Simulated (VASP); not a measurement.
# Ga3Sb (I4/mmm) in VASP: further runs

The runs below take Ga3Sb through single point, with PBEsol.

Everything below comes from runs of VASP 6.6.1. Logs are shortened: lines on timing, memory, paths and dates and some standing lists are left out, and cuts for length are marked.

## 1. The cell of the first run

Symmetry: I4/mmm, No. 139, tetragonal system. The conventional cell has a = 4.318 Å, b = 4.318 Å, c = 9.521 Å, α = 90.00°, β = 90.00°, γ = 90.00°. Within 4.0 Å of Ga (site symmetry -4m2) lie 8 Ga at 3.05 to 3.21 Å and 4 Sb at 3.21 Å. Ga (site symmetry 4/mmm) has 4 Sb at 3.05 Å and 8 Ga at 3.21 Å within 4.0 Å. Sb (site symmetry 4/mmm) has 12 Ga at 3.05 to 3.21 Å within 4.0 Å.

## 2. Single point, PBEsol

The input, INCAR:

```
PREC = Accurate ; ENCUT = 520
EDIFF = 1E-7 ; ISMEAR = 0
SIGMA = 0.1 ; LREAL = F
LASPH = T ; NELM = 60
ALGO = Fast ; ISIF = 2
LWAVE = F ; LCHARG = T
GGA = PS ; LELF = T
LVHAR = T ; NBANDS = 30
```

The input, KPOINTS:

```
Automatic mesh
0
Gamma
  12 12 12
```

The input, POSCAR:

```
Ga3Sb
1.0
   -2.1587990000      2.1587990000      4.7604840000
    2.1587990000     -2.1587990000      4.7604840000
    2.1587990000      2.1587990000     -4.7604840000
Ga Sb
3 1
Direct
    0.7500000000      0.2500000000      0.5000000000
    0.2500000000      0.7500000000      0.5000000000
    0.5000000000      0.5000000000      0.0000000000
    0.0000000000      0.0000000000      0.0000000000
```

Potentials or basis: VASP PAW PBE potentials, release 64 (Ga_d, Sb).

Started as:

```sh
$ cat potpaw_PBE.64/Ga_d/POTCAR potpaw_PBE.64/Sb/POTCAR > POTCAR
$ mpirun -np 1 vasp_std > vasp.out
```

OUTCAR:

```text
PREC = Accurate
   ENCUT = 520
   EDIFF = 1E-7
   ISMEAR = 0
   LREAL = F
   LASPH = T
   NELM = 60
   ISIF = 2
   GGA = PS

 ion  position               nearest neighbor table
   1  0.750  0.250  0.500-   4 3.21   4 3.21   4 3.21   4 3.21
   2  0.250  0.750  0.500-   4 3.21   4 3.21   4 3.21   4 3.21
   3  0.500  0.500  0.000-   4 3.05   4 3.05   4 3.05   4 3.05
   4  0.000  0.000  0.000-   3 3.05   3 3.05   3 3.05   3 3.05   2 3.21   1 3.21   2 3.21   2 3.21
                             1 3.21   1 3.21   2 3.21   1 3.21

  LATTYP: Found a body centered tetragonal cell.
 ALAT       =     4.3175980000
 C/A-ratio  =     2.2051538842

  Lattice vectors:

 A1 = (  -2.1587990000,   2.1587990000,   4.7604840000)
 A2 = (   2.1587990000,  -2.1587990000,   4.7604840000)
 A3 = (   2.1587990000,   2.1587990000,  -4.7604840000)

Analysis of symmetry for initial positions (statically):
=====================================================================
 Subroutine PRICEL returns:
 Original cell was already a primitive cell.

 Routine SETGRP: Setting up the symmetry group for a
 body centered tetragonal supercell.

 Subroutine GETGRP returns: Found 16 space group operations
 (whereof 16 operations were pure point group operations)
 out of a pool of 16 trial point group operations.

The static configuration has the point symmetry D_4h.

Analysis of symmetry for dynamics (positions and initial velocities):
=====================================================================
 Subroutine PRICEL returns:
 Original cell was already a primitive cell.

 Routine SETGRP: Setting up the symmetry group for a
 body centered tetragonal supercell.

 Subroutine GETGRP returns: Found 16 space group operations
 (whereof 16 operations were pure point group operations)
 out of a pool of 16 trial point group operations.

The dynamic configuration has the point symmetry D_4h.

 Subroutine INISYM returns: Found 16 space group operations
 (whereof 16 operations are pure point group operations),
 and found     1 'primitive' translations

----------------------------------------------------------------------------------------

                                     Primitive cell

  volume of cell :      88.7433

  direct lattice vectors                    reciprocal lattice vectors
    -2.158799000  2.158799000  4.760484000     0.000000000  0.231610261  0.105031337
     2.158799000 -2.158799000  4.760484000     0.231610261  0.000000000  0.105031337
     2.158799000  2.158799000 -4.760484000     0.231610261  0.231610261  0.000000000

[... 83 lines left out ...]
   LSORBIT =      F    spin-orbit coupling
   LASPH  =      T    aspherical Exc in radial PAW
   ENCUT  =  520.0 eV  38.22 Ry    6.18 a.u.  10.52 10.52 10.52*2*pi/ulx,y,z
   NELM   =     60;   NELMIN=  2; NELMDL= -5     # of ELM steps
   EDIFF  = 0.1E-06   stopping-criterion for ELM
   LREAL  =      F    real-space projection
   EDIFFG = 0.1E-05   stopping-criterion for IOM
   NSW    =      0    number of steps for IOM
   IBRION =     -1    ionic relax: 0-MD 1-quasi-New 2-CG
   NFREE  =      0    steps in history (QN), initial steepest desc. (CG)
   ISIF   =      2    stress and relaxation
   ISYM   =      2    0-nonsym 1-usesym 2-fastsym
   POTIM  = 0.5000    time-step for ionic-motion
   TEBEG  =    0.0;   TEEND  =   0.0 temperature during run
   PSTRESS=    0.0 pullay stress
   NELECT =      44.0000    total number of electrons
   NUPDOWN=      -1.0000    fix difference up-down
   EMIN   =  10.00;   EMAX   =-10.00  energy-range for DOS
   EFERMI =   0.00;   METHOD = LEGACY
   ISMEAR =     0;   SIGMA  =   0.10  broadening in eV -4-tet -1-fermi 0-gaus
   EFERMI_NEDOS =   21; number of points for ismear=-14 and -15
   IALGO  =     68    algorithm
   IMIX   =      4    mixing-type and parameters
     AMIX     =   0.40;   BMIX     =  1.00
     AMIX_MAG =   1.60;   BMIX_MAG =  1.00
  volume/ion in A,a.u.               =      22.19       149.72
  Fermi-wavevector in a.u.,A,eV,Ry     =   1.295728  2.448571 22.842976  1.678911
  Thomas-Fermi vector in A             =   2.427229
   LORBIT       =      0    0 simple, 1 ext, 2 COOP (PROOUT), +10 PAW based schemes
   GGA     = PS    functional components
   LHFCALC =     F    Hartree Fock is set to
   AEXX    =    0.0000 exact exchange contribution
   IVDW    =     0    specifies the selected vdW correction
   LEPSILON=     F    determine dielectric tensor
   LRPA    =     F    only Hartree local field effects (RPA)
 non-spin polarized calculation
 RMM-DIIS sequential band-by-band and
 Gauss-broadening in eV      SIGMA  =   0.10
  energy-cutoff  :      520.00
  volume of cell :       88.74
 maximum number of plane-waves:      2414
   NGX = 21   NGY = 21   NGZ = 21

 number of electron      44.0000012 magnetization

 Free energy of the ion-electron system (eV)
  ---------------------------------------------------
  ext. energy  EPLUGINS =         0.00000000
  ---------------------------------------------------
  free energy    TOTEN  =       -14.23177313 eV

  energy without entropy =      -14.22169368  energy(sigma->0) =      -14.22673341

 E-fermi :   5.7208     XC(G=0): -10.5887

 val. band max:        5.7192520482   @ k =   0.5000   0.3333   0.0833
 cond. band min:       5.7275703080   @ k =  -0.2500  -0.3333   0.0833
 fundamental gap:      0.0083182598
 Fermi energy:         5.7207614093

 k-point     1 :       0.0000    0.0000    0.0000
  band No.  band energies     occupation
      1      -9.1048      2.00000
      2      -9.0556      2.00000
      3      -9.0433      2.00000
      4      -9.0029      2.00000
      5      -9.0029      2.00000
      6      -8.9955      2.00000
[... 781 lines left out ...]
     29      11.5064      0.00000
     30      12.2073      0.00000

 [... further k-points ...]
[... 5 lines left out ...]
  --------------------------------------------------------------------------------------
  -------------------------------------------------------------------------------------
  Total       -1.7146190     -1.7146190     -2.0364270      0.0000000      0.0000000      0.0000000
  in kB      -30.9558471    -30.9558471    -36.7657910      0.0000000      0.0000000      0.0000000
  external PRESSURE =     -32.8924951 kB  Pullay stress =       0.0000000 kB

 VOLUME and BASIS-vectors are now :
 -----------------------------------------------------------------------------
  energy-cutoff  :      520.00
  volume of cell :       88.74
      direct lattice vectors                 reciprocal lattice vectors
    -2.158799000  2.158799000  4.760484000     0.000000000  0.231610261  0.105031337
     2.158799000 -2.158799000  4.760484000     0.231610261  0.000000000  0.105031337
     2.158799000  2.158799000 -4.760484000     0.231610261  0.231610261  0.000000000

 POSITION                                       TOTAL-FORCE (eV/Angst)
 -----------------------------------------------------------------------------------
      0.00000      2.15880      2.38024         0.000000     -0.000000     -0.000000
      2.15880      0.00000      2.38024        -0.000000      0.000000      0.000000
      0.00000      0.00000      4.76048         0.000000      0.000000     -0.000000
      0.00000      0.00000      0.00000         0.000000      0.000000     -0.000000
 -----------------------------------------------------------------------------------
    total drift:                               -0.000000      0.000000      0.000000

  FREE ENERGIE OF THE ION-ELECTRON SYSTEM (eV)
  ---------------------------------------------------
  free  energy   TOTEN  =       -14.2317731347 eV

  energy  without entropy=      -14.2216936833  energy(sigma->0) =      -14.22673341
```

OSZICAR:

```text
N       E                     dE             d eps       ncg     rms          rms(c)
DAV:   1     0.294363038056E+03    0.29436E+03   -0.20720E+04  9990   0.233E+03
DAV:   2     0.219896167450E+02   -0.27237E+03   -0.26501E+03 10044   0.498E+02
DAV:   3    -0.131183411154E+02   -0.35108E+02   -0.34301E+02 11102   0.135E+02
DAV:   4    -0.142913092617E+02   -0.11730E+01   -0.11658E+01 11614   0.262E+01
DAV:   5    -0.143213171463E+02   -0.30008E-01   -0.29993E-01 12636   0.425E+00    0.242E+00
RMM:   6    -0.142490310816E+02    0.72286E-01   -0.15265E-01 12852   0.384E+00    0.133E+00
RMM:   7    -0.142330074768E+02    0.16024E-01   -0.55418E-02 13222   0.172E+00    0.227E-01
RMM:   8    -0.142317459853E+02    0.12615E-02   -0.53315E-03 13654   0.671E-01    0.687E-02
RMM:   9    -0.142317634376E+02   -0.17452E-04   -0.95004E-04 15559   0.270E-01    0.565E-02
RMM:  10    -0.142317740302E+02   -0.10593E-04   -0.18582E-04 16192   0.104E-01    0.194E-02
RMM:  11    -0.142317722205E+02    0.18098E-05   -0.44903E-05 14357   0.673E-02    0.831E-03
RMM:  12    -0.142317730493E+02   -0.82880E-06   -0.14667E-05 15959   0.270E-02    0.474E-03
RMM:  13    -0.142317731613E+02   -0.11204E-06   -0.20070E-06 14082   0.107E-02    0.399E-03
RMM:  14    -0.142317731347E+02    0.26604E-07   -0.51642E-07  9746   0.636E-03
   1 F= -.14231773E+02 E0= -.14226733E+02  d E =-.100795E-01
```

stdout:

```text
POSCAR found type information on POSCAR GaSb
 POSCAR found :  2 types and       4 ions
 scaLAPACK will be used
 -----------------------------------------------------------------------------
|                                                                             |
|                                                                             |
|     You enforced a specific xc type in the INCAR file but a different       |
|     I HOPE YOU KNOW WHAT YOU ARE DOING!                                     |
|                                                                             |
 -----------------------------------------------------------------------------

 LDA part: xc-table for (Slater+PW92), standard interpolation
 POSCAR, INCAR and KPOINTS ok, starting setup
 FFT: planning ... GRIDC
 FFT: planning ... GRID_SOFT
 FFT: planning ... GRID
 WAVECAR not read
 entering main loop
WARNING in EDDRMM: call to ZHEGV failed, returncode =   8  4     28
WARNING in EDDRMM: call to ZHEGV failed, returncode =   8  4     29
WARNING in EDDRMM: call to ZHEGV failed, returncode =   6  3     28
```

It took 13 min on 1 thread of Intel Xeon Platinum 8259CL at 2.50GHz (Skylake/Cascade Lake), shared host; peak memory 0.52 GiB.

Results:

```yaml
Free_energy: -14.2318 eV
Pressure: -3.3 GPa
Band_gap_on_the_k_mesh: zero (bands 22 and 23 overlap by 4.44 eV)
```

Stress tensor (GPa, compression positive):
```
-3.10  0.00  0.00
 0.00 -3.10  0.00
 0.00  0.00 -3.68
```

Levels at points of the mesh, in eV from the Fermi level:
| k point | band 19 | band 20 | band 21 | band 22 | band 23 | band 24 | band 25 | band 26 |
| --- | --- | --- | --- | --- | --- | --- | --- | --- |
| (0.00, 0.00, 0.00) | -2.95 | -1.88 | -1.71 | -1.71 | -0.22 | -0.22 | 1.02 | 1.28 |
| (0.50, 0.00, 0.00) | -5.00 | -0.85 | -0.47 | -0.17 | 0.53 | 1.58 | 2.80 | 3.26 |
| (0.50, 0.50, 0.00) | -5.06 | -4.64 | -4.00 | -0.60 | -0.02 | 0.31 | 1.10 | 6.52 |
| (0.50, 0.50, 0.50) | -2.85 | -2.85 | -2.38 | 2.10 | 2.67 | 2.67 | 3.92 | 4.02 |

Caveat: the cell stands under tension; the PAW data sets were made with another functional, which shifts forces and pressure a little; spin-orbit coupling is left out, which moves the levels of the heavy elements.

## 3. Single point, PBEsol

The input, INCAR:

```
SYSTEM = Ga3Sb
  PREC = Accurate
  ENCUT = 520
  EDIFF = 1E-6
  ISMEAR = 0
  SIGMA = 0.1
  LREAL = .FALSE.
  LASPH = .TRUE.
  NELM = 60
  ALGO = Fast
  ISIF = 2
  LWAVE = .FALSE.
  LCHARG = .TRUE.
  GGA = PS
  LVHAR = .TRUE.
  NBANDS = 30
  KPAR = 4
```

The input, KPOINTS:

```
regular mesh
0
G
  22 22 22
  0 0 0
```

POSCAR is that of step 2.

Potentials or basis: VASP PAW PBE potentials, release 64 (Ga_d, Sb).

Started as:

```sh
$ cat potpaw_PBE.64/Ga_d/POTCAR potpaw_PBE.64/Sb/POTCAR > POTCAR
$ mpirun -np 4 vasp_std > vasp.out
```

It took 23 min on 4 MPI ranks of Oxide Virtual Turin-like, shared host; peak memory 1.7 GiB.

Results (log left out):

```yaml
Free_energy: -14.2311 eV
Pressure: -3.3 GPa
Band_gap_on_the_k_mesh: zero (bands 22 and 23 overlap by 4.37 eV)
```

Stress tensor (GPa, compression positive):
```
-3.21  0.00  0.00
 0.00 -3.21  0.00
 0.00  0.00 -3.61
```

Levels at points of the mesh, in eV from the Fermi level:
| k point | band 20 | band 21 | band 22 | band 23 | band 24 | band 25 |
| --- | --- | --- | --- | --- | --- | --- |
| (0.00, 0.00, 0.00) | -1.88 | -1.71 | -1.71 | -0.23 | -0.23 | 1.01 |
| (0.50, 0.00, 0.00) | -0.86 | -0.48 | -0.18 | 0.53 | 1.57 | 2.80 |
| (0.50, 0.50, 0.00) | -4.65 | -4.01 | -0.61 | -0.02 | 0.30 | 1.09 |
| (0.50, 0.50, 0.50) | -2.86 | -2.39 | 2.09 | 2.66 | 2.66 | 3.91 |

Caveat: the cell stands under tension; the PAW data sets were made with another functional, which shifts forces and pressure a little; spin-orbit coupling is left out, which moves the levels of the heavy elements.
